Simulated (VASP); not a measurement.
Wanted: the native input for a VASP 6.6.1 run.

| Item | Value |
| --- | --- |
| Task | single point |
| Functional | PBE |
| Potentials or basis | VASP PAW PBE potentials, release 64 (Si, S) |
| Cutoff | 520 eV |
| k mesh | 4 × 4 × 1 |
| Occupations | gaussian, width 0.05 eV |
| Spin | collinear spin |
| Starting moments | [0.0, 0.0, 0.0, 0.0, 0.0, 0.0, 0.0, 0.0, 0.0, 0.0, 0.0, 0.0, 0.0, 0.0, 0.0, 0.0, 2.0] μB |
| Dipole correction | yes |
| Further INCAR settings | LREAL = Auto; ALGO = Normal; EDIFF = 1e-07; NBANDS = 53 |

The structure of Si16S lies in POSCAR:

```
Si16S
1.0
    7.7021644573      0.0000000000      0.0000000000
    0.0000000000      6.3646810416      0.0000000000
    0.0000000000      0.0000000000     19.7525435450
Si S
16 1
Direct
    0.0000000000      0.9370679285      0.2025055655
    0.5000000000      0.9370679285      0.2025055655
    0.0000000000      0.5629320715      0.2025055655
    0.5000000000      0.5629320715      0.2025055655
    0.2500000000      0.4370679285      0.2587875161
    0.7500000000      0.4370679285      0.2587875161
    0.2500000000      0.0629320715      0.2587875161
    0.7500000000      0.0629320715      0.2587875161
    0.2500000000      0.9333044709      0.3720589478
    0.7500000000      0.9333044709      0.3720589478
    0.2500000000      0.5666955291      0.3720589478
    0.7500000000      0.5666955291      0.3720589478
    0.0000000000      0.4259907579      0.4177964993
    0.5000000000      0.4259907579      0.4177964993
    0.0000000000      0.0740092421      0.4177964993
    0.5000000000      0.0740092421      0.4177964993
    0.2500000000      0.5926574246      0.4896072965
```

One way to write it, as run:

INCAR

```
SYSTEM = Si16S
PREC = Accurate
ENCUT = 520
EDIFF = 1E-7
ISMEAR = 0
SIGMA = 0.05
LREAL = Auto
LASPH = .True.
NELM = 150
ALGO = Normal
ISIF = 2
LWAVE = .False.
LCHARG = .False.
ISPIN = 2
MAGMOM = 0 0 0 0 0 0 0 0 0 0 0 0 0 0 0 0 2
LORBIT = 11
LDIPOL = .True.
IDIPOL = 3
DIPOL = 0.5 0.5 0.323
GGA = PE
NBANDS = 53
KPAR = 4
```

KPOINTS

```
regular mesh
0
Gamma
  4 4 1
  0 0 0
```

Potentials or basis: VASP PAW PBE potentials, release 64 (Si, S).

The run is started by

```sh
$ cat potpaw_PBE.64/Si/POTCAR potpaw_PBE.64/S/POTCAR > POTCAR
$ mpirun -np 4 vasp_std > vasp.out
```

Results of the run:

- Largest force: 1.315 eV/Å
- Net moment: 0.21 μB per cell
- Site moments: Si +0.04, -0.01, +0.01, +0.00, -0.00 (each value once); S +0.01 μB
- Valence electrons inside the program's atomic spheres: Si 1.63, 1.66, 1.65, 1.68, 1.67, 1.69 (each value once); S 3.62

It took 14 min on 4 MPI ranks on Intel(R) Xeon(R) Platinum 8488C (Sapphire Rapids) (shared host), peak memory 1.6 GiB a rank.
